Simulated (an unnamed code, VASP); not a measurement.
# Two plane-wave programs on MgS

```
CELL_PARAMETERS angstrom
3.69784 0.00000 0.00000
0.00000 3.69784 0.00000
0.00000 0.00000 5.22954
ATOMIC_POSITIONS crystal
Mg 0.00000 0.00000 0.00000
Mg 0.50000 0.50000 0.50000
S 0.50000 0.50000 0.00000
S 0.00000 0.00000 0.50000
```

Alike in both runs: task single point; functional PBE; k mesh 6 × 6 × 4; occupations gaussian, width 0.02 eV; non-collinear spin, spin-orbit coupling.

|  | VASP | unnamed code |
| --- | --- | --- |
| version | VASP 6.6.1 | unnamed code |
| potentials or method | VASP PAW PBE potentials, release 64 (Mg, S) | plane waves, PAW |
| plane-wave cutoff (eV) | 600 | 420 |
| valence electrons in the cell | 16 | 32 |

VASP gave:

* pressure (GPa): -0.3

Q: What did the unnamed code give for the same quantities?

A: Pressure (GPa): 0.0.

VASP's potentials hold 16 valence electrons a cell and the unnamed code's 32, so a difference there can come from the potentials and not from the codes.

Time and hardware:

- unnamed code: 5.3 s of wall time on 4 threads of an Intel Xeon 6975P-C (Granite Rapids), started by `dft run input.yaml --threads 4 --pin off --max-ram 10240MiB --backend cpu --events-out ev --progress --plain --runs-dir out`.

Each run was timed once on a host shared with other jobs, which can slow it. A time includes anything else that the run computed. The unnamed code was a development build.
